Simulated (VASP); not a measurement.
# Al2Si in VASP: further runs

Al2Si is run at these levels: PBE; tasks: single point.

All numbers are computed with VASP 6.6.1; they aren't measurements. Logs are shortened: lines on timing, memory, paths and dates and some standing lists are left out, and cuts for length are marked.

**1. The cell of the first run**

The cell holds a slab with vacuum, 3 atoms: a = 2.857 Å, b = 4.041 Å, c = 18.858 Å, α = 90.00°, β = 90.00°, γ = 90.00°.

**2. Single point, PBE**

INCAR reads:

```
PREC = Accurate
ENCUT = 400
EDIFF = 1E-6
ISMEAR = -1
SIGMA = 0.08
LREAL = F
LASPH = T
NELM = 120
ALGO = Normal
ISIF = 2
LWAVE = F
LCHARG = F
LDIPOL = T
IDIPOL = 3
DIPOL = 0.5 0.5 0.500
GGA = PE
NBANDS = 12
GGA_COMPAT = F
NELMDL = -8
```

KPOINTS reads:

```
Automatic mesh
0
Gamma
  13 9 1
```

POSCAR reads:

```
Al2Si
1.0
    2.8574853682      0.0000000000      0.0000000000
    0.0000000000      4.0410945620      0.0000000000
    0.0000000000      0.0000000000     18.8575000000
Al Si
2 1
Direct
    0.0000000000      0.0000000000      0.4245342840
    0.0000000000      0.0000000000      0.5754657201
    0.5000000000      0.5000000000      0.4999999959
```

Potentials or basis: VASP PAW PBE potentials, release 64 (Al, Si).

Command:

```bash
$ cat potpaw_PBE.64/Al/POTCAR potpaw_PBE.64/Si/POTCAR > POTCAR
$ mpirun -np 1 vasp_std > vasp.out
```

OUTCAR:

```text
PREC = Accurate
   ENCUT = 400
   EDIFF = 1E-6
   ISMEAR = -1
   LREAL = F
   LASPH = T
   NELM = 120
   ISIF = 2
   GGA = PE
   NELMDL = -8

 ion  position               nearest neighbor table
   1  0.000  0.000  0.425-   2 2.85   3 2.85   3 2.85   3 2.85   3 2.85
   2  0.000  0.000  0.575-   1 2.85   3 2.85   3 2.85   3 2.85   3 2.85
   3  0.500  0.500  0.500-   1 2.85   1 2.85   1 2.85   1 2.85   2 2.85   2 2.85   2 2.85   2 2.85

  LATTYP: Found a simple orthorhombic cell.
 ALAT       =     2.8574853682
 B/A-ratio  =     1.4142135624
 C/A-ratio  =     6.5993338793

  Lattice vectors:

 A1 = (   2.8574853682,   0.0000000000,   0.0000000000)
 A2 = (   0.0000000000,   4.0410945620,   0.0000000000)
 A3 = (   0.0000000000,   0.0000000000,  18.8575000000)

Analysis of symmetry for initial positions (statically):
=====================================================================
 Subroutine PRICEL returns:
 Original cell was already a primitive cell.

 Routine SETGRP: Setting up the symmetry group for a
 simple orthorhombic supercell.

 Subroutine GETGRP returns: Found  8 space group operations
 (whereof  8 operations were pure point group operations)
 out of a pool of  8 trial point group operations.

The static configuration has the point symmetry D_2h.

Analysis of symmetry for dynamics (positions and initial velocities):
=====================================================================
 Subroutine PRICEL returns:
 Original cell was already a primitive cell.

 Routine SETGRP: Setting up the symmetry group for a
 simple orthorhombic supercell.

 Subroutine GETGRP returns: Found  8 space group operations
 (whereof  8 operations were pure point group operations)
 out of a pool of  8 trial point group operations.

The dynamic configuration has the point symmetry D_2h.

 Subroutine INISYM returns: Found  8 space group operations
 (whereof  8 operations are pure point group operations),
 and found     1 'primitive' translations

----------------------------------------------------------------------------------------

                                     Primitive cell

  volume of cell :     217.7545

  direct lattice vectors                    reciprocal lattice vectors
     2.857485368  0.000000000  0.000000000     0.349958047  0.000000000  0.000000000
     0.000000000  4.041094562  0.000000000     0.000000000  0.247457708  0.000000000
[... 104 lines left out ...]
   IALGO  =     38    algorithm
   IMIX   =      4    mixing-type and parameters
     AMIX     =   0.40;   BMIX     =  1.00
     AMIX_MAG =   1.60;   BMIX_MAG =  1.00
  volume/ion in A,a.u.               =      72.58       489.83
  Fermi-wavevector in a.u.,A,eV,Ry     =   0.586254  1.107859  4.676237  0.343694
  Thomas-Fermi vector in A             =   1.632664
   LORBIT       =      0    0 simple, 1 ext, 2 COOP (PROOUT), +10 PAW based schemes
   GGA     = PE    functional components
   LHFCALC =     F    Hartree Fock is set to
   AEXX    =    0.0000 exact exchange contribution
   IVDW    =     0    specifies the selected vdW correction
   LEPSILON=     F    determine dielectric tensor
   LRPA    =     F    only Hartree local field effects (RPA)
 non-spin polarized calculation
  energy-cutoff  :      400.00
  volume of cell :      217.75
 maximum number of plane-waves:      3992
 NGX is ok and might be reduce to    20
   NGX =  9   NGY = 13   NGZ = 61

 dipolmoment           0.000000      0.000000     -0.000000 electrons x Angstroem

 number of electron      10.0000000 magnetization

 dipolmoment           0.000000      0.000000      0.000000 electrons x Angstroem

 Free energy of the ion-electron system (eV)
  ---------------------------------------------------
  ext. energy  EPLUGINS =         0.00000000
  ---------------------------------------------------
  free energy    TOTEN  =       -11.12424066 eV

  energy without entropy =      -11.09856211  energy(sigma->0) =      -11.11140139

 E-fermi :  -1.2831     XC(G=0):  -3.4507

 val. band max:       -1.2938695548   @ k =   0.3077   0.3333   0.0000
 cond. band min:      -1.2729116224   @ k =   0.0000   0.1111   0.0000
 fundamental gap:      0.0209579323
 Fermi energy:        -1.2831429315

 k-point     1 :       0.0000    0.0000    0.0000
  band No.  band energies     occupation
      1     -12.1205      2.00000
      2      -7.5270      2.00000
      3      -4.3203      2.00000
      4      -3.8415      2.00000
      5      -1.9236      1.99933
      6      -0.8558      0.00953
      7       0.7658      0.00000
      8       2.1408      0.00000
      9       2.3307      0.00000
     10       3.4296      0.00000
     11       3.4966      0.00000
     12       3.8457      0.00000
[... 331 lines left out ...]
 k-point    24 :       0.1538    0.3333    0.0000
  band No.  band energies     occupation
      1     -10.7869      2.00000
      2      -7.6734      2.00000
      3      -6.2006      2.00000
      4      -3.2039      2.00000
      5      -2.5043      2.00000
      6       0.9982      0.00000
      7       1.1664      0.00000
      8       1.4330      0.00000
      9       3.4995      0.00000
     10       3.7094      0.00000
     11       4.2694      0.00000
     12       4.2710      0.00000

 [... further k-points ...]

------------------------ aborting loop because EDIFF is reached ----------------------------------------

 vacuum level on the upper side and lower side of the slab       (xc-potential included)        -0.082        -0.082

  FORCE on cell =-STRESS in cart. coord.  units (eV):
  Direction    XX          YY          ZZ          XY          YZ          ZX
  --------------------------------------------------------------------------------------
  -------------------------------------------------------------------------------------
  Total       -3.6357803     -3.3444118     -0.7131996      0.0000000      0.0000000      0.0000000
  in kB      -26.7510645    -24.6072560     -5.2475254      0.0000000      0.0000000      0.0000000
  external PRESSURE =     -18.8686153 kB  Pullay stress =       0.0000000 kB

 VOLUME and BASIS-vectors are now :
 -----------------------------------------------------------------------------
  energy-cutoff  :      400.00
  volume of cell :      217.75
      direct lattice vectors                 reciprocal lattice vectors
     2.857485368  0.000000000  0.000000000     0.349958047  0.000000000  0.000000000
     0.000000000  4.041094562  0.000000000     0.000000000  0.247457708  0.000000000
     0.000000000  0.000000000 18.857500000     0.000000000  0.000000000  0.053029299

 POSITION                                       TOTAL-FORCE (eV/Angst)
 -----------------------------------------------------------------------------------
      0.00000      0.00000      8.00566         0.000000      0.000000      0.248582
      0.00000      0.00000     10.85184         0.000000      0.000000     -0.248582
      1.42874      2.02055      9.42875         0.000000      0.000000      0.000000
 -----------------------------------------------------------------------------------
    total drift:                               -0.000000     -0.000000      0.000012

  FREE ENERGIE OF THE ION-ELECTRON SYSTEM (eV)
  ---------------------------------------------------
  free  energy   TOTEN  =       -11.1242406646 eV

  energy  without entropy=      -11.0985621071  energy(sigma->0) =      -11.11140139

 vacuum level on the upper side and lower side of the slab         2.802         2.802
```

stdout:

```text
POSCAR found type information on POSCAR AlSi
 POSCAR found :  2 types and       3 ions
 scaLAPACK will be used
 LDA part: xc-table for (Slater+PW92), standard interpolation
 POSCAR, INCAR and KPOINTS ok, starting setup
 FFT: planning ... GRIDC
 FFT: planning ... GRID_SOFT
 FFT: planning ... GRID
 WAVECAR not read
 entering main loop
```

It took 2.5 min on 1 thread of Intel Xeon 8481C, shared host; peak memory 0.27 GiB.

What came out:

- Free energy: -11.1242 eV
- Largest force: 0.249 eV/Å
- Band gap on the k mesh: zero (bands 5 and 6 overlap by 1.44 eV)

Forces in eV/Å, atoms in the order of the input:
```
Al   0.000  0.000  0.249
Al   0.000  0.000 -0.249
Si   0.000  0.000  0.000
```

**3. Single point, PBE**

INCAR reads:

```
SYSTEM = Al2Si
PREC = Accurate
ENCUT = 400
EDIFF = 1E-6
ISMEAR = -1
SIGMA = 0.08
LREAL = .FALSE.
LASPH = .TRUE.
NELM = 120
ALGO = Normal
ISIF = 2
LWAVE = .FALSE.
LCHARG = .FALSE.
LDIPOL = .TRUE.
IDIPOL = 3
DIPOL = 0.5 0.5 0.500
GGA = PE
NBANDS = 12
GGA_COMPAT = .FALSE.
NELMDL = -8
```

KPOINTS reads:

```
Automatic mesh
0
G
  13 9 1
  0 0 0
```

POSCAR is that of step 2.

Potentials or basis: VASP PAW PBE potentials, release 64 (Al, Si).

Command:

```bash
$ cat potpaw_PBE.64/Al/POTCAR potpaw_PBE.64/Si/POTCAR > POTCAR
$ mpirun -np 1 vasp_std > vasp.out
```

OUTCAR:

```text
SYSTEM = Al2Si
   PREC = Accurate
   ENCUT = 400
   EDIFF = 1E-6
   ISMEAR = -1
   LREAL = .FALSE.
   LASPH = .TRUE.
   NELM = 120
   ISIF = 2
   GGA = PE
   NELMDL = -8

 ion  position               nearest neighbor table
   1  0.000  0.000  0.425-   2 2.85   3 2.85   3 2.85   3 2.85   3 2.85
   2  0.000  0.000  0.575-   1 2.85   3 2.85   3 2.85   3 2.85   3 2.85
   3  0.500  0.500  0.500-   1 2.85   1 2.85   1 2.85   1 2.85   2 2.85   2 2.85   2 2.85   2 2.85

  LATTYP: Found a simple orthorhombic cell.
 ALAT       =     2.8574853682
 B/A-ratio  =     1.4142135624
 C/A-ratio  =     6.5993338793

  Lattice vectors:

 A1 = (   2.8574853682,   0.0000000000,   0.0000000000)
 A2 = (   0.0000000000,   4.0410945620,   0.0000000000)
 A3 = (   0.0000000000,   0.0000000000,  18.8575000000)

Analysis of symmetry for initial positions (statically):
=====================================================================
 Subroutine PRICEL returns:
 Original cell was already a primitive cell.

 Routine SETGRP: Setting up the symmetry group for a
 simple orthorhombic supercell.

 Subroutine GETGRP returns: Found  8 space group operations
 (whereof  8 operations were pure point group operations)
 out of a pool of  8 trial point group operations.

The static configuration has the point symmetry D_2h.

Analysis of symmetry for dynamics (positions and initial velocities):
=====================================================================
 Subroutine PRICEL returns:
 Original cell was already a primitive cell.

 Routine SETGRP: Setting up the symmetry group for a
 simple orthorhombic supercell.

 Subroutine GETGRP returns: Found  8 space group operations
 (whereof  8 operations were pure point group operations)
 out of a pool of  8 trial point group operations.

The dynamic configuration has the point symmetry D_2h.

 Subroutine INISYM returns: Found  8 space group operations
 (whereof  8 operations are pure point group operations),
 and found     1 'primitive' translations

----------------------------------------------------------------------------------------

[... 139 lines left out ...]
  ---------------------------------------------------
  ext. energy  EPLUGINS =         0.00000000
  ---------------------------------------------------
  free energy    TOTEN  =       -11.12424066 eV

  energy without entropy =      -11.09856211  energy(sigma->0) =      -11.11140139

 E-fermi :  -1.2831     XC(G=0):  -3.4507

 val. band max:       -1.2938695548   @ k =   0.3077   0.3333   0.0000
 cond. band min:      -1.2729116224   @ k =   0.0000   0.1111   0.0000
 fundamental gap:      0.0209579323
 Fermi energy:        -1.2831429315

 k-point     1 :       0.0000    0.0000    0.0000
  band No.  band energies     occupation
      1     -12.1205      2.00000
      2      -7.5270      2.00000
      3      -4.3203      2.00000
      4      -3.8415      2.00000
      5      -1.9236      1.99933
      6      -0.8558      0.00953
      7       0.7658      0.00000
      8       2.1408      0.00000
      9       2.3307      0.00000
     10       3.4296      0.00000
     11       3.4966      0.00000
     12       3.8457      0.00000
[... 331 lines left out ...]
 k-point    24 :       0.1538    0.3333    0.0000
  band No.  band energies     occupation
      1     -10.7869      2.00000
      2      -7.6734      2.00000
      3      -6.2006      2.00000
      4      -3.2039      2.00000
      5      -2.5043      2.00000
      6       0.9982      0.00000
      7       1.1664      0.00000
      8       1.4330      0.00000
      9       3.4995      0.00000
     10       3.7094      0.00000
     11       4.2694      0.00000
     12       4.2710      0.00000

 [... further k-points ...]

------------------------ aborting loop because EDIFF is reached ----------------------------------------

 vacuum level on the upper side and lower side of the slab       (xc-potential included)        -0.082        -0.082

  FORCE on cell =-STRESS in cart. coord.  units (eV):
  Direction    XX          YY          ZZ          XY          YZ          ZX
  --------------------------------------------------------------------------------------
  -------------------------------------------------------------------------------------
  Total       -3.6357803     -3.3444118     -0.7131996      0.0000000      0.0000000      0.0000000
  in kB      -26.7510645    -24.6072560     -5.2475254      0.0000000      0.0000000      0.0000000
  external PRESSURE =     -18.8686153 kB  Pullay stress =       0.0000000 kB

 VOLUME and BASIS-vectors are now :
 -----------------------------------------------------------------------------
  energy-cutoff  :      400.00
  volume of cell :      217.75
      direct lattice vectors                 reciprocal lattice vectors
     2.857485368  0.000000000  0.000000000     0.349958047  0.000000000  0.000000000
     0.000000000  4.041094562  0.000000000     0.000000000  0.247457708  0.000000000
     0.000000000  0.000000000 18.857500000     0.000000000  0.000000000  0.053029299

 POSITION                                       TOTAL-FORCE (eV/Angst)
 -----------------------------------------------------------------------------------
      0.00000      0.00000      8.00566         0.000000      0.000000      0.248582
      0.00000      0.00000     10.85184         0.000000      0.000000     -0.248582
      1.42874      2.02055      9.42875         0.000000      0.000000      0.000000
 -----------------------------------------------------------------------------------
    total drift:                               -0.000000     -0.000000      0.000012

  FREE ENERGIE OF THE ION-ELECTRON SYSTEM (eV)
  ---------------------------------------------------
  free  energy   TOTEN  =       -11.1242406646 eV

  energy  without entropy=      -11.0985621071  energy(sigma->0) =      -11.11140139

 vacuum level on the upper side and lower side of the slab         2.802         2.802
```

OSZICAR:

```text
N       E                     dE             d eps       ncg     rms          rms(c)
DAV:   1     0.253832888619E+02    0.25383E+02   -0.26960E+03   840   0.453E+02
DAV:   2    -0.983533041139E+01   -0.35219E+02   -0.33223E+02  1304   0.836E+01
DAV:   3    -0.115431132771E+02   -0.17078E+01   -0.16507E+01  1092   0.181E+01
DAV:   4    -0.115926079792E+02   -0.49495E-01   -0.49457E-01  1116   0.406E+00
[... 15 lines left out ...]
DAV:  20    -0.111242199465E+02   -0.62974E-04   -0.65105E-06   916   0.622E-03    0.110E-03
DAV:  21    -0.111242334960E+02   -0.13550E-04   -0.64746E-07  1068   0.230E-03    0.358E-04
DAV:  22    -0.111242395201E+02   -0.60241E-05   -0.44231E-07   900   0.148E-03    0.231E-04
DAV:  23    -0.111242405297E+02   -0.10095E-05   -0.54467E-08   868   0.564E-04    0.961E-05
DAV:  24    -0.111242406646E+02   -0.13497E-06   -0.58935E-09   792   0.236E-04
   1 F= -.11124241E+02 E0= -.11111401E+02  d E =-.256786E-01
```

Wall time 80 s (1 thread of Intel Xeon 8481C, shared host); peak memory 0.27 GiB.

What came out:

* Free energy: -11.1242 eV
* Largest force: 0.249 eV/Å
* Band gap on the k mesh: zero (bands 5 and 6 overlap by 1.44 eV)

Forces on the atoms (eV/Å):
```
Al   0.000  0.000  0.249
Al   0.000  0.000 -0.249
Si   0.000  0.000  0.000
```

Levels at points of the mesh, in eV from the Fermi level:
| k point | band 3 | band 4 | band 5 | band 6 | band 7 | band 8 |
| --- | --- | --- | --- | --- | --- | --- |
| (0.00, 0.00, 0.00) | -3.04 | -2.56 | -0.64 | 0.43 | 2.05 | 3.42 |

The gap in the log of VASP goes by the Fermi energy; the results here count the filled bands.